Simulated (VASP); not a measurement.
Input of a VASP 6.6.1 run:

The input INCAR:

```
  PREC = Accurate
  ENCUT = 520
  EDIFF = 1E-6
  ISMEAR = 0
  SIGMA = 0.05
  LREAL = False
  LASPH = True
  NELM = 150
  ALGO = Fast
  ISIF = 2
  LWAVE = False
  LCHARG = False
  ISPIN = 2
  MAGMOM = 0 3 0 0 0
  LORBIT = 11
  LMAXMIX = 4
  LDAU = True
  LDAUTYPE = 2
  LDAUL = -1 2 -1
  LDAUU = 0 3 0
  LDAUJ = 0 0 0
  LDAUPRINT = 1
  GGA = CA
  NBANDS = 32
```

Contents of KPOINTS:

```
regular mesh
0
Gamma
  5 5 5
```

File POSCAR:

```
KCoF3
1.0
    4.0709990000      0.0000000000      0.0000000000
    0.0000000000      4.0709990000      0.0000000000
    0.0000000000      0.0000000000      4.0709990000
K Co F
1 1 3
Direct
    0.0000000000      0.0000000000      0.0000000000
    0.5000000000      0.5000000000      0.5000000000
    0.0000000000      0.5000000000      0.5000000000
    0.5000000000      0.0000000000      0.5000000000
    0.5000000000      0.5000000000      0.0000000000
```

Potentials or basis: VASP PAW LDA potentials, release 64 (K_sv, Co, F).

The run is started by

```bash
$ cat potpaw_LDA.64/K_sv/POTCAR potpaw_LDA.64/Co/POTCAR potpaw_LDA.64/F/POTCAR > POTCAR
$ mpirun -np 1 vasp_std > vasp.out
```

Predict the pressure.

-7.6 GPa.

What does it give for the net moment?

3.00 μB per cell.

Eigenvalues of the final occupation matrices:
| site | spin | trace | eigenvalues |
| --- | --- | --- | --- |
| site 2 d | 1 | 4.94 | 0.97 0.97 0.97 1.02 1.02 |
| site 2 d | 2 | 2.22 | 0.11 0.11 0.66 0.66 0.66 |

Caveat: the cell stands under tension; a cell with one magnetic atom can't hold antiferromagnetic order, which such compounds often take. The state reached can hang on the start; a lower one may exist.

The LDA+U single point behind this (5 atoms in its input) took 72 s on one MPI rank of virtual AMD Turin. The host was shared with other jobs, which can slow a run.
